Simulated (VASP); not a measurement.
A run of VASP 6.6.1 is set up as follows.

INCAR

```
ALGO = Normal ; EDIFF = 1E-6
ENCUT = 500 ; GGA = PE
GGA_COMPAT = False ; ISIF = 2
ISMEAR = 0 ; LASPH = True
LCHARG = False ; LMAXMIX = 6
LREAL = False ; LWAVE = False
NBANDS = 15 ; NELM = 200
PREC = Accurate ; SIGMA = 0.05
```

File KPOINTS:

```
k-points
0
Gamma
  8 8 8
```

The input POSCAR:

```
AcAs
1.0
    0.0000000000      3.5727514406      3.5727514406
    3.5727514406      0.0000000000      3.5727514406
    3.5727514406      3.5727514406      0.0000000000
Ac As
1 1
Direct
    0.0000000000      0.0000000000      0.0000000000
    0.2500000000      0.2500000000      0.2500000000
```

Potentials or basis: VASP PAW PBE potentials, release 64 (Ac, As).

Command:

```bash
$ cat potpaw_PBE.64/Ac/POTCAR potpaw_PBE.64/As/POTCAR > POTCAR
$ mpirun -np 1 vasp_std > vasp.out
```

(1) Estimate the pressure.

(2) Predict the band gap on the k mesh.

## Answers

(1) -1.4 GPa.

(2) 1.07 eV (least direct gap 1.49 eV).

Caveat: spin-orbit coupling is left out, which moves the levels of the heavy elements.

Run time: the PBE single point behind this (2 atoms in its input) took 1.7 min of wall time on one MPI rank of Intel Xeon 8259CL. The host was shared, so the time is rough.
